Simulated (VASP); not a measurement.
# PaS (Fm-3m) in VASP: notebook

PaS is run at these levels: PBEsol; tasks: single point.

All numbers are computed with VASP 6.6.1; they aren't measurements. Logs are shortened: lines on timing, memory, paths and dates and some standing lists are left out, and cuts for length are marked.

## 1. The cell of the first run

The structure is cubic, space group Fm-3m (No. 225). The conventional cell has a = 5.972 Å, b = 5.972 Å, c = 5.972 Å, α = 90.00°, β = 90.00°, γ = 90.00°. Within 3.9 Å of Pa (site symmetry m-3m) lie 6 S at 2.99 Å. Within 3.9 Å of S (site symmetry m-3m) lie 6 Pa at 2.99 Å.

## 2. Single point, PBEsol, collinear spin

INCAR reads:

```
SYSTEM = PaS
  PREC = Accurate
  ENCUT = 500
  EDIFF = 1E-6
  ISMEAR = 0
  SIGMA = 0.05
  LREAL = .False.
  LASPH = .True.
  NELM = 200
  ALGO = Normal
  ISIF = 2
  LWAVE = .False.
  LCHARG = .True.
  ISPIN = 2
  MAGMOM = 2 0
  LORBIT = 11
  LMAXMIX = 6
  GGA = PS
  LELF = .True.
  LVHAR = .True.
  NBANDS = 20
  GGA_COMPAT = .False.
```

KPOINTS reads:

```
regular mesh
0
Gamma
  6 6 6
  0 0 0
```

POSCAR reads:

```
PaS
1.0
    0.0000000000      2.9858581818      2.9858581818
    2.9858581818      0.0000000000      2.9858581818
    2.9858581818      2.9858581818      0.0000000000
Pa S
1 1
Direct
    0.5000000000      0.5000000000      0.5000000000
    0.0000000000      0.0000000000      0.0000000000
```

Potentials or basis: VASP PAW PBE potentials, release 64 (Pa, S).

Launch:

```
> cat potpaw_PBE.64/Pa/POTCAR potpaw_PBE.64/S/POTCAR > POTCAR
> mpirun -np 1 vasp_std > vasp.out
```

OUTCAR:

```text
SYSTEM = PaS
   PREC = Accurate
   ENCUT = 500
   EDIFF = 1E-6
   ISMEAR = 0
   LREAL = .False.
   LASPH = .True.
   NELM = 200
   ISIF = 2
   ISPIN = 2
   LORBIT = 11
   GGA = PS

 ion  position               nearest neighbor table
   1  0.500  0.500  0.500-   2 2.99   2 2.99   2 2.99   2 2.99   2 2.99   2 2.99
   2  0.000  0.000  0.000-   1 2.99   1 2.99   1 2.99   1 2.99   1 2.99   1 2.99

  LATTYP: Found a face centered cubic cell.
 ALAT       =     5.9717163636

  Lattice vectors:

 A1 = (   0.0000000000,   2.9858581818,   2.9858581818)
 A2 = (   2.9858581818,   0.0000000000,   2.9858581818)
 A3 = (   2.9858581818,   2.9858581818,   0.0000000000)

Analysis of symmetry for initial positions (statically):
=====================================================================
 Subroutine PRICEL returns:
 Original cell was already a primitive cell.

 Routine SETGRP: Setting up the symmetry group for a
 face centered cubic supercell.

 Subroutine GETGRP returns: Found 48 space group operations
 (whereof 48 operations were pure point group operations)
 out of a pool of 48 trial point group operations.

The static configuration has the point symmetry O_h .

Analysis of symmetry for dynamics (positions and initial velocities):
=====================================================================
 Subroutine PRICEL returns:
 Original cell was already a primitive cell.

 Routine SETGRP: Setting up the symmetry group for a
 face centered cubic supercell.

 Subroutine GETGRP returns: Found 48 space group operations
 (whereof 48 operations were pure point group operations)
 out of a pool of 48 trial point group operations.

The dynamic configuration has the point symmetry O_h .

Analysis of structural, dynamic, and magnetic symmetry:
=====================================================================
 Subroutine PRICEL returns:
 Original cell was already a primitive cell.

 Routine SETGRP: Setting up the symmetry group for a
 face centered cubic supercell.

 Subroutine GETGRP returns: Found 48 space group operations
 (whereof 48 operations were pure point group operations)
 out of a pool of 48 trial point group operations.

The overall configuration has the point symmetry O_h .

 Subroutine INISYM returns: Found 48 space group operations
 (whereof 48 operations are pure point group operations),
 and found     1 'primitive' translations

----------------------------------------------------------------------------------------

                                     Primitive cell

  volume of cell :      53.2399

  direct lattice vectors                    reciprocal lattice vectors
     0.000000000  2.985858182  2.985858182    -0.167456044  0.167456044  0.167456044
     2.985858182  0.000000000  2.985858182     0.167456044 -0.167456044  0.167456044
     2.985858182  2.985858182  0.000000000     0.167456044  0.167456044 -0.167456044

  length of vectors
     4.222641136  4.222641136  4.222641136     0.290042377  0.290042377  0.290042377

  position of ions in fractional coordinates (direct lattice)
     0.500000000  0.500000000  0.500000000
     0.000000000  0.000000000  0.000000000

  ion indices of the primitive-cell ions
   primitive index   ion index
                 1           1
                 2           2

----------------------------------------------------------------------------------------

 KPOINTS: regular mesh

Automatic generation of k-mesh.
 Grid dimensions read from file:
 generate k-points for:    6    6    6

 Generating k-lattice:

  Cartesian coordinates                     Fractional coordinates (reciprocal lattice)
    -0.027909341  0.027909341  0.027909341     0.166666667  0.000000000  0.000000000
     0.027909341 -0.027909341  0.027909341     0.000000000  0.166666667  0.000000000
     0.027909341  0.027909341 -0.027909341     0.000000000  0.000000000  0.166666667

  Length of vectors
     0.048340396  0.048340396  0.048340396

  Shift w.r.t. Gamma in fractional coordinates (k-lattice)
     0.000000000  0.000000000  0.000000000

 Subroutine IBZKPT returns following result:
 ===========================================

 Found     16 irreducible k-points:

 Following reciprocal coordinates:
            Coordinates               Weight
  0.000000  0.000000  0.000000      1.000000
  0.166667  0.000000  0.000000      8.000000
  0.333333  0.000000  0.000000      8.000000
  0.500000  0.000000  0.000000      4.000000
  0.166667  0.166667  0.000000      6.000000
  0.333333  0.166667  0.000000     24.000000
[... 8 lines left out ...]
 -0.333333  0.333333  0.166667     24.000000
 -0.333333  0.500000  0.166667     12.000000
   k-points           NKPTS =     16   k-points in BZ     NKDIM =     16   number of bands    NBANDS=     20
   number of dos      NEDOS =    301   number of ions     NIONS =      2
   total plane-waves  NPLWV =  32768
   dimension x,y,z NGX =    32 NGY =   32 NGZ =   32
   dimension x,y,z NGXF=    64 NGYF=   64 NGZF=   64
   ions per type =               1   1
   NGX,Y,Z   is equivalent  to a cutoff of  12.60, 12.60, 12.60 a.u.
   NGXF,Y,Z  is equivalent  to a cutoff of  25.20, 25.20, 25.20 a.u.
 SYSTEM =  PaS
   PREC   = accura    normal or accurate (medium, high low for compatibility)
   ISTART =      0    job   : 0-new  1-cont  2-samecut
   ICHARG =      2    charge: 1-file 2-atom 10-const
   ISPIN  =      2    spin polarized calculation?
   LNONCOLLINEAR =      F non collinear calculations
   LSORBIT =      F    spin-orbit coupling
   LASPH  =      T    aspherical Exc in radial PAW
   ENCUT  =  500.0 eV  36.75 Ry    6.06 a.u.   7.70  7.70  7.70*2*pi/ulx,y,z
   NELM   =    200;   NELMIN=  2; NELMDL= -5     # of ELM steps
   EDIFF  = 0.1E-05   stopping-criterion for ELM
   LREAL  =      F    real-space projection
   EDIFFG = 0.1E-04   stopping-criterion for IOM
   NSW    =      0    number of steps for IOM
   IBRION =     -1    ionic relax: 0-MD 1-quasi-New 2-CG
   NFREE  =      0    steps in history (QN), initial steepest desc. (CG)
   ISIF   =      2    stress and relaxation
   ISYM   =      2    0-nonsym 1-usesym 2-fastsym
   POTIM  = 0.5000    time-step for ionic-motion
   TEBEG  =    0.0;   TEEND  =   0.0 temperature during run
   PSTRESS=    0.0 pullay stress
   NELECT =      19.0000    total number of electrons
   NUPDOWN=      -1.0000    fix difference up-down
   EMIN   =  10.00;   EMAX   =-10.00  energy-range for DOS
[... 5 lines left out ...]
     AMIX     =   0.40;   BMIX     =  1.00
     AMIX_MAG =   1.60;   BMIX_MAG =  1.00
  volume/ion in A,a.u.               =      26.62       179.64
  Fermi-wavevector in a.u.,A,eV,Ry     =   1.161217  2.194383 18.346446  1.348426
  Thomas-Fermi vector in A             =   2.297792
   LORBIT       =     11    0 simple, 1 ext, 2 COOP (PROOUT), +10 PAW based schemes
   GGA     = PS    functional components
   LHFCALC =     F    Hartree Fock is set to
   AEXX    =    0.0000 exact exchange contribution
   IVDW    =     0    specifies the selected vdW correction
   LEPSILON=     F    determine dielectric tensor
   LRPA    =     F    only Hartree local field effects (RPA)
 spin polarized calculation
 Gauss-broadening in eV      SIGMA  =   0.05
  energy-cutoff  :      500.00
  volume of cell :       53.24
 maximum number of plane-waves:      1363
   NGX = 15   NGY = 15   NGZ = 15

 number of electron      18.9999999 magnetization       0.7733657

 Free energy of the ion-electron system (eV)
  ---------------------------------------------------
  ext. energy  EPLUGINS =         0.00000000
  ---------------------------------------------------
  free energy    TOTEN  =       -16.82296269 eV

  energy without entropy =      -16.81449300  energy(sigma->0) =      -16.81872785

 E-fermi :   8.5458     XC(G=0): -10.4824

 val. band max:        8.5385199282   @ k =   0.5000   0.1667   0.0000
 cond. band min:       8.5486278722   @ k =   0.1667   0.1667   0.0000
 fundamental gap:      0.0101079440
 Fermi energy:         8.5457966360

 spin component 1

 k-point     1 :       0.0000    0.0000    0.0000
  band No.  band energies     occupation
      1     -34.2842      1.00000
      2     -10.5290      1.00000
      3     -10.5290      1.00000
      4     -10.5290      1.00000
      5      -5.7431      1.00000
      6       4.7265      1.00000
[... 12 lines left out ...]
     19       9.9999      0.00000
     20       9.9999      0.00000
[... 323 lines left out ...]
 k-point    16 :      -0.3333    0.5000    0.1667
  band No.  band energies     occupation
      1     -34.2576      1.00000
      2     -10.9474      1.00000
      3     -10.8008      1.00000
      4     -10.7854      1.00000
      5      -5.1801      1.00000
      6       3.6531      1.00000
[... 12 lines left out ...]
     19      11.9151      0.00000
     20      12.5774      0.00000
 Fermi energy:         8.5457966360

 spin component 2

 k-point     1 :       0.0000    0.0000    0.0000
  band No.  band energies     occupation
      1     -33.9219      1.00000
      2     -10.2320      1.00000
      3     -10.2320      1.00000
      4     -10.2320      1.00000
      5      -5.7340      1.00000
      6       4.7692      1.00000
[... 12 lines left out ...]
     19      10.2641      0.00000
     20      10.2641      0.00000
[... 323 lines left out ...]
 k-point    16 :      -0.3333    0.5000    0.1667
  band No.  band energies     occupation
      1     -33.8949      1.00000
      2     -10.6571      1.00000
      3     -10.5080      1.00000
      4     -10.4979      1.00000
      5      -5.1768      1.00000
      6       3.7156      1.00000
[... 12 lines left out ...]
     19      12.1092      0.00000
     20      12.8352      0.00000

------------------------ aborting loop because EDIFF is reached ----------------------------------------

  FORCE on cell =-STRESS in cart. coord.  units (eV):
  Direction    XX          YY          ZZ          XY          YZ          ZX
  --------------------------------------------------------------------------------------
  -------------------------------------------------------------------------------------
  Total       -7.2389019     -7.2389019     -7.2389019      0.0000000     -0.0000000      0.0000000
  in kB     -217.8440728   -217.8440728   -217.8440728      0.0000000     -0.0000000      0.0000000
  external PRESSURE =    -217.8440728 kB  Pullay stress =       0.0000000 kB

 VOLUME and BASIS-vectors are now :
 -----------------------------------------------------------------------------
  energy-cutoff  :      500.00
  volume of cell :       53.24
      direct lattice vectors                 reciprocal lattice vectors
     0.000000000  2.985858182  2.985858182    -0.167456044  0.167456044  0.167456044
     2.985858182  0.000000000  2.985858182     0.167456044 -0.167456044  0.167456044
     2.985858182  2.985858182  0.000000000     0.167456044  0.167456044 -0.167456044

 POSITION                                       TOTAL-FORCE (eV/Angst)
 -----------------------------------------------------------------------------------
      2.98586      2.98586      2.98586        -0.000000     -0.000000     -0.000000
      0.00000      0.00000      0.00000         0.000000      0.000000      0.000000
 -----------------------------------------------------------------------------------
    total drift:                                0.000000     -0.000000      0.000000

  FREE ENERGIE OF THE ION-ELECTRON SYSTEM (eV)
  ---------------------------------------------------
  free  energy   TOTEN  =       -16.8229626948 eV

  energy  without entropy=      -16.8144930024  energy(sigma->0) =      -16.81872785

 total charge

# of ion       s       p       d       f       tot
--------------------------------------------------
    1        2.088   5.830   0.943   1.486  10.347
    2        1.311   2.324   0.000   0.000   3.635
--------------------------------------------------
tot          3.399   8.154   0.943   1.486  13.982

 magnetization (x)

# of ion       s       p       d       f       tot
--------------------------------------------------
    1        0.005   0.010   0.061   0.585   0.661
    2       -0.002  -0.023   0.000   0.000  -0.025
--------------------------------------------------
tot          0.003  -0.014   0.061   0.585   0.636
```

Wall time 76 s (1 thread of Intel Xeon 8259CL, shared host); peak memory 0.22 GiB.

Results:

```yaml
Free_energy: -16.8230 eV
Pressure: -21.8 GPa
Net_moment: 0.77 μB per cell
Site_moments: Pa +0.66; S -0.03 μB
Valence_electrons_inside_the_program's_atomic_spheres: Pa 10.35; S 3.63
```

Caveat: the cell stands under tension; the PAW data sets were made with another functional, which shifts forces and pressure a little; spin-orbit coupling is left out, which moves the levels of the heavy elements.

(Continued in part 2 of 2.)
